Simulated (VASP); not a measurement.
# Al96CN95 (a cell with a defect) in VASP: relaxation of the atoms with PBE

Aim: the relaxation of the atoms of Al96CN95 (a cell with a defect) with PBE.

Everything below comes from runs of VASP 6.6.1. Logs are shortened: lines on timing, memory, paths and dates and some standing lists are left out, and cuts for length are marked.

## (1) The cell of the first run

The cell holds a defect, 192 atoms: a = 12.519 Å, b = 12.519 Å, c = 15.052 Å, α = 90.00°, β = 90.00°, γ = 120.00°.

## (2) Relaxation of the atoms, PBE

Contents of INCAR:

```
SYSTEM = Al96CN95
ALGO = Normal
EDIFF = 1E-7
EDIFFG = -0.03
ENCUT = 520
GGA = PE
IBRION = 2
ISIF = 2
ISMEAR = 0
LASPH = .TRUE.
LCHARG = .FALSE.
LREAL = Auto
LWAVE = .FALSE.
NCORE = 2
NELECT = 768.0
NELM = 100
NSW = 100
PREC = Accurate
SIGMA = 0.01
```

Contents of KPOINTS:

```
k-points
0
G
  1 1 1
  0 0 0
```

Contents of POSCAR:

```
Al96CN95
1.0
   12.5190278300      0.0000001200      0.0000000000
   -6.2595140100     10.8417960700      0.0000000000
    0.0000000000      0.0000000000     15.0522098900
Al N C
96 95 1
Direct
    0.1666666700      0.0833333300      0.1664117900
    0.0833333300      0.1666666700      0.3330784600
    0.1666666700      0.0833333300      0.4997451200
    0.0833333300      0.1666666700      0.6664117900
    0.1666666700      0.0833333300      0.8330784600
    0.0833333300      0.1666666700      0.9997451200
[... 184 lines left out ...]
    0.8333333300      0.9166666700      0.7935882100
    0.3333333300      0.4166666700      0.4602548800
```

Potentials or basis: VASP PAW PBE potentials, release 64 (Al, N, C).

Run with:

```console
cat potpaw_PBE.64/Al/POTCAR potpaw_PBE.64/N/POTCAR potpaw_PBE.64/C/POTCAR > POTCAR
mpirun -np 8 vasp_gam > vasp.out
```

OUTCAR:

```text
SYSTEM = Al96CN95
   EDIFF = 1E-7
   EDIFFG = -0.03
   ENCUT = 520
   GGA = PE
   IBRION = 2
   ISIF = 2
   ISMEAR = 0
   LASPH = .TRUE.
   LREAL = Auto
   NELECT = 768.0
   NELM = 100
   NSW = 100
   PREC = Accurate

 ion  position               nearest neighbor table
   1  0.167  0.083  0.166- 116 1.90 122 1.90  98 1.90  97 1.91  24 3.09  20 3.09  30 3.09  26 3.09
                             6 3.09   2 3.09   7 3.13  19 3.13  25 3.13  73 3.13  31 3.13  91 3.13
   2  0.083  0.167  0.333- 103 1.90 168 1.90  97 1.90 100 1.91   9 3.09  75 3.09   7 3.09  73 3.09
                             3 3.09   1 3.09   8 3.13  20 3.13  74 3.13  26 3.13  32 3.13  92 3.13
   3  0.167  0.083  0.500- 118 1.90 124 1.90 100 1.90  99 1.91  20 3.09  26 3.09  22 3.09  28 3.09
                             2 3.09   4 3.09  21 3.13   9 3.13  27 3.13  75 3.13  33 3.13  93 3.13
   4  0.083  0.167  0.666- 105 1.90 170 1.90  99 1.90 102 1.91   9 3.09  11 3.09  75 3.09  77 3.09
                             3 3.09   5 3.09  10 3.13  22 3.13  76 3.13  28 3.13  34 3.13  94 3.13
   5  0.167  0.083  0.833- 120 1.90 126 1.90 102 1.90 101 1.91  24 3.09  30 3.09  22 3.09  28 3.09
                             6 3.09   4 3.09  23 3.13  11 3.13  29 3.13  77 3.13  35 3.13  95 3.13
   6  0.083  0.167  1.000- 107 1.90 172 1.90 101 1.90  98 1.91  11 3.09  77 3.09   7 3.09  73 3.09
                             5 3.09   1 3.09  12 3.13  24 3.13  30 3.13  78 3.13  36 3.13  96 3.13
   7  0.167  0.333  0.166-  98 1.90 128 1.90 104 1.90 103 1.91   6 3.09   2 3.09  36 3.09  32 3.09
                            12 3.09   8 3.09   1 3.13  13 3.13  31 3.13  79 3.13  73 3.13  37 3.13
   8  0.083  0.417  0.333- 109 1.90 174 1.90 103 1.90 106 1.91  15 3.09  81 3.09  13 3.09  79 3.09
                             9 3.09   7 3.09  14 3.13   2 3.13  80 3.13  32 3.13  74 3.13  38 3.13
   9  0.167  0.333  0.500- 100 1.90 192 1.90 106 1.90 105 1.91   2 3.09  32 3.09   4 3.09  34 3.09
                             8 3.09  10 3.09   3 3.13  15 3.13  33 3.13  81 3.13  75 3.13  39 3.13
  10  0.083  0.417  0.666- 111 1.90 176 1.90 105 1.90 108 1.91  15 3.09  17 3.09  81 3.09  83 3.09
                             9 3.09  11 3.09  16 3.13   4 3.13  82 3.13  34 3.13  76 3.13  40 3.13
  11  0.167  0.333  0.833- 102 1.90 131 1.90 108 1.90 107 1.91   6 3.09  36 3.09   4 3.09  34 3.09
                            12 3.09  10 3.09   5 3.13  17 3.13  35 3.13  83 3.13  77 3.13  41 3.13
[... 264 lines left out ...]
 191  0.833  0.917  0.794-  77 1.90  71 1.90  95 1.90  94 1.91
 192  0.333  0.417  0.460-  39 1.90   9 1.90  33 1.90  32 1.91

  LATTYP: Found a hexagonal cell.
 ALAT       =    12.5190278300
 C/A-ratio  =     1.2023465475

  Lattice vectors:

 A1 = (  12.5190278300,   0.0000001200,   0.0000000000)
 A2 = (  -6.2595140100,  10.8417960700,   0.0000000000)
 A3 = (   0.0000000000,   0.0000000000,  15.0522098900)

Analysis of symmetry for initial positions (statically):
=====================================================================
 Subroutine PRICEL returns:
 Original cell was already a primitive cell.

 Routine SETGRP: Setting up the symmetry group for a
 hexagonal supercell.

 Subroutine GETGRP returns: Found  6 space group operations
 (whereof  1 operations were pure point group operations)
 out of a pool of 24 trial point group operations.

The static configuration has the point symmetry C_1 .
 The point group associated with its full space group is C_3v.

Analysis of symmetry for dynamics (positions and initial velocities):
=====================================================================
 Subroutine PRICEL returns:
 Original cell was already a primitive cell.

 Routine SETGRP: Setting up the symmetry group for a
 hexagonal supercell.

 Subroutine GETGRP returns: Found  6 space group operations
 (whereof  1 operations were pure point group operations)
 out of a pool of 24 trial point group operations.

The dynamic configuration has the point symmetry C_1 .
 The point group associated with its full space group is C_3v.

 Subroutine INISYM returns: Found  6 space group operations
 (whereof  1 operations are pure point group operations),
 and found     1 'primitive' translations

----------------------------------------------------------------------------------------

                                     Primitive cell

  volume of cell :    2043.0176

  direct lattice vectors                    reciprocal lattice vectors
    12.519027830  0.000000120  0.000000000     0.079878407  0.046117820  0.000000000
    -6.259514010 10.841796070  0.000000000    -0.000000001  0.092235640  0.000000000
     0.000000000  0.000000000 15.052209890     0.000000000  0.000000000  0.066435428

  length of vectors
    12.519027830 12.519027824 15.052209890     0.092235640  0.092235640  0.066435428

  position of ions in fractional coordinates (direct lattice)
     0.166666670  0.083333330  0.166411790
     0.083333330  0.166666670  0.333078460
     0.166666670  0.083333330  0.499745120
     0.083333330  0.166666670  0.666411790
     0.166666670  0.083333330  0.833078460
     0.083333330  0.166666670  0.999745120
[... 53 lines left out ...]
     0.583333330  0.416666670  0.999745120
     0.666666670  0.583333330  0.166411790
   k-points           NKPTS =      1   k-points in BZ     NKDIM =      1   number of bands    NBANDS=    484
   number of dos      NEDOS =    301   number of ions     NIONS =    192
   total plane-waves  NPLWV = ******
   dimension x,y,z NGX =    96 NGY =   96 NGZ =  112
   dimension x,y,z NGXF=   192 NGYF=  192 NGZF=  224
   ions per type =              96  95   1
   NGX,Y,Z   is equivalent  to a cutoff of  12.75, 12.75, 12.37 a.u.
   NGXF,Y,Z  is equivalent  to a cutoff of  25.50, 25.50, 24.74 a.u.
 SYSTEM =  Al96CN95
   PREC   = accura    normal or accurate (medium, high low for compatibility)
   ISTART =      0    job   : 0-new  1-cont  2-samecut
   ICHARG =      2    charge: 1-file 2-atom 10-const
   ISPIN  =      1    spin polarized calculation?
   LNONCOLLINEAR =      F non collinear calculations
   LSORBIT =      F    spin-orbit coupling
   LASPH  =      T    aspherical Exc in radial PAW
   ENCUT  =  520.0 eV  38.22 Ry    6.18 a.u.  23.28 23.28 27.99*2*pi/ulx,y,z
   NELM   =    100;   NELMIN=  2; NELMDL= -5     # of ELM steps
   EDIFF  = 0.1E-06   stopping-criterion for ELM
   LREAL  =      T    real-space projection
   EDIFFG = -.3E-01   stopping-criterion for IOM
   NSW    =    100    number of steps for IOM
   IBRION =      2    ionic relax: 0-MD 1-quasi-New 2-CG
   NFREE  =      1    steps in history (QN), initial steepest desc. (CG)
   ISIF   =      2    stress and relaxation
   ISYM   =      2    0-nonsym 1-usesym 2-fastsym
   POTIM  = 0.5000    time-step for ionic-motion
   TEBEG  =    0.0;   TEEND  =   0.0 temperature during run
   PSTRESS=    0.0 pullay stress
   NELECT =     768.0000    total number of electrons
   NUPDOWN=      -1.0000    fix difference up-down
   EMIN   =  10.00;   EMAX   =-10.00  energy-range for DOS
   EFERMI =   0.00;   METHOD = LEGACY
   ISMEAR =     0;   SIGMA  =   0.01  broadening in eV -4-tet -1-fermi 0-gaus
   EFERMI_NEDOS =   21; number of points for ismear=-14 and -15
   IALGO  =     38    algorithm
   IMIX   =      4    mixing-type and parameters
     AMIX     =   0.40;   BMIX     =  1.00
     AMIX_MAG =   1.60;   BMIX_MAG =  1.00
  volume/ion in A,a.u.               =      10.64        71.81
  Fermi-wavevector in a.u.,A,eV,Ry     =   1.181511  2.232733 18.993310  1.395969
  Thomas-Fermi vector in A             =   2.317783
   LORBIT       =      0    0 simple, 1 ext, 2 COOP (PROOUT), +10 PAW based schemes
   GGA     = PE    functional components
   LHFCALC =     F    Hartree Fock is set to
   AEXX    =    0.0000 exact exchange contribution
   IVDW    =     0    specifies the selected vdW correction
   LEPSILON=     F    determine dielectric tensor
   LRPA    =     F    only Hartree local field effects (RPA)
 conjugate gradient relaxation of ions
 non-spin polarized calculation
 Gauss-broadening in eV      SIGMA  =   0.01
  energy-cutoff  :      520.00
  volume of cell :     2043.02
 maximum number of plane-waves:     27553
 NGX is ok and might be reduce to    96

--------------------------------------- Ionic step        1  -------------------------------------------

 number of electron     767.9999939 magnetization

 Free energy of the ion-electron system (eV)
  ---------------------------------------------------
  ext. energy  EPLUGINS =         0.00000000
  ---------------------------------------------------
  free energy    TOTEN  =     -1416.89135986 eV

  energy without entropy =    -1416.89135986  energy(sigma->0) =    -1416.89135986

------------------------ aborting loop because EDIFF is reached ----------------------------------------

  FORCE on cell =-STRESS in cart. coord.  units (eV):
  Direction    XX          YY          ZZ          XY          YZ          ZX
  --------------------------------------------------------------------------------------
  -------------------------------------------------------------------------------------
  Total       13.4481261     13.4481261     10.0101186      0.0000000      0.0000000      0.0000000
  in kB       10.5463031     10.5463031      7.8501454      0.0000000      0.0000000      0.0000000
  external PRESSURE =       9.6475839 kB  Pullay stress =       0.0000000 kB
[... 659 lines left out ...]
  FREE ENERGIE OF THE ION-ELECTRON SYSTEM (eV)
  ---------------------------------------------------
  free  energy   TOTEN  =     -1417.1466083544 eV

  energy  without entropy=    -1417.1466083544  energy(sigma->0) =    -1417.14660835

[... ionic steps 4 to 8 ...]

--------------------------------------- Ionic step        9  -------------------------------------------

 number of electron     767.9999947 magnetization

------------------------ aborting loop because EDIFF is reached ----------------------------------------

  FORCE on cell =-STRESS in cart. coord.  units (eV):
  Direction    XX          YY          ZZ          XY          YZ          ZX
  --------------------------------------------------------------------------------------
  -------------------------------------------------------------------------------------
  Total       14.0555368     14.0555368      8.1794453      0.0000000      0.0000000      0.0000000
  in kB       11.0226474     11.0226474      6.4144929      0.0000000      0.0000000      0.0000000
  external PRESSURE =       9.4865959 kB  Pullay stress =       0.0000000 kB
[... 437 lines left out ...]
  energy  without entropy=    -1417.1981654643  energy(sigma->0) =    -1417.19816546

--------------------------------------- Ionic step       11  -------------------------------------------

 number of electron     767.9999948 magnetization

 Free energy of the ion-electron system (eV)
  ---------------------------------------------------
  ext. energy  EPLUGINS =         0.00000000
  ---------------------------------------------------
  free energy    TOTEN  =     -1417.19818627 eV

  energy without entropy =    -1417.19818627  energy(sigma->0) =    -1417.19818627

 E-fermi :   6.8572     XC(G=0): -10.8336

 val. band max:        6.7525794508   @ k =   0.0000   0.0000   0.0000
 cond. band min:      10.0381682610   @ k =   0.0000   0.0000   0.0000
 fundamental gap:      3.2855888102
 Fermi energy:         6.8571795042

 k-point     1 :       0.0000    0.0000    0.0000
  band No.  band energies     occupation
      1      -9.1145      2.00000
      2      -8.7139      2.00000
      3      -8.6864      2.00000
      4      -8.4176      2.00000
      5      -8.4061      2.00000
      6      -8.4061      2.00000
[... 388 lines left out ...]
    395      11.6428      0.00000
    396      11.6495      0.00000
 [bands above 396 left out]

------------------------ aborting loop because EDIFF is reached ----------------------------------------

  FORCE on cell =-STRESS in cart. coord.  units (eV):
  Direction    XX          YY          ZZ          XY          YZ          ZX
  --------------------------------------------------------------------------------------
  -------------------------------------------------------------------------------------
  Total       14.0913176     14.0913176      8.0802856      0.0000000      0.0000000      0.0000000
  in kB       11.0507074     11.0507074      6.3367298      0.0000000      0.0000000      0.0000000
  external PRESSURE =       9.4793815 kB  Pullay stress =       0.0000000 kB
[... 207 lines left out ...]
  FREE ENERGIE OF THE ION-ELECTRON SYSTEM (eV)
  ---------------------------------------------------
  free  energy   TOTEN  =     -1417.1981862650 eV

  energy  without entropy=    -1417.1981862650  energy(sigma->0) =    -1417.19818627

 reached required accuracy - stopping structural energy minimisation
```

It took 68 min on 8 MPI ranks of Intel Xeon Platinum 8375C at 2.90GHz (Ice Lake), shared host; peak memory 0.47 GiB.

What came out:

```
Free energy                  : -1417.1982 eV
Energy gained by relaxing    : 1.6 meV/atom
Ionic steps                  : 11
Largest force after relaxing : 0.030 eV/Å
```

The path:
| step | energy change (eV) | largest force (eV/Å) | pressure (GPa) |
| --- | --- | --- | --- |
| 1 | 0.0000 | 1.0455 | 0.96 |
| 2 | 0.0367 | 1.2508 | 1.04 |
| 3 | -0.2552 | 0.2862 | 0.97 |
| 4 | -0.2841 | 0.1754 | 0.96 |
| 5 | -0.2877 | 0.1741 | 0.96 |
| 6 | -0.3008 | 0.1057 | 0.95 |
| 7 | -0.3008 | 0.1168 | 0.95 |
| 8 | -0.3048 | 0.0673 | 0.95 |
| 9 | -0.3052 | 0.0474 | 0.95 |
| 10 | -0.3068 | 0.0321 | 0.95 |
| 11 | -0.3068 | 0.0298 | 0.95 |

Caveat: the k points lie up to 0.58 Å⁻¹ apart; the cell carries a net charge on a neutralising background, which shifts energy and pressure; the cell is charged against a uniform background, so pressure and absolute levels hang on convention.
